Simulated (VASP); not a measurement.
The system is CoO.

```
CELL_PARAMETERS angstrom
2.66125 0.00000 0.00000
0.00000 2.66125 0.00000
0.00000 0.00000 2.66125
ATOMIC_POSITIONS crystal
Co 0.00000 0.00000 0.00000
O 0.50000 0.50000 0.50000
```

```yaml
Program: VASP 6.6.1
Task: relaxation of cell and atoms
Functional: PBE
Potentials_or_basis: VASP PAW PBE potentials, release 64 (Co_sv, O)
Cutoff: 700 eV
k_mesh: 10 × 10 × 10
Occupations: gaussian, width 0.02 eV
Spin: no spin polarisation
Hubbard_terms: Co d U = 3.32 eV
```

At the start: pressure -20.5 GPa; volume 9.42 Å³/atom.

Question: Where does the relaxation end?

Answer: Over 3 steps the energy falls by 75.1 meV/atom and the volume is 8.37 Å³/atom (-11.2 %); space group Pm-3m (No. 221, to 0.1 Å) before and after.

Step by step:
```tsv
step	energy change (eV)	largest force (eV/Å)	pressure (GPa)	volume (Å³)
1	0.0000	0.0000	-20.51	18.85
2	-0.1051	0.0000	15.46	15.75
3	-0.1502	0.0000	-0.07	16.74
```

Final structure:
```
Co O
1.0
     2.55805    0.00000    0.00000
     0.00000    2.55805    0.00000
     0.00000    0.00000    2.55805
Co O
1 1
Direct
  0.00000 0.00000 0.00000
  0.50000 0.50000 0.50000
```

Caveat: an odd number of electrons without spin polarisation forces a metal; a magnetic or distorted state may lie lower; the run has no spin polarisation; U without spin polarisation on a metal has little footing.

Timing: the PBE+U cell relaxation behind this (2 atoms in its input) took 22 s of wall time on one MPI rank of Intel Xeon 6975P-C (Granite Rapids). Launch command: `mpirun -np 1 vasp_std > vasp.out`. The host was shared with other jobs, which can slow a run.
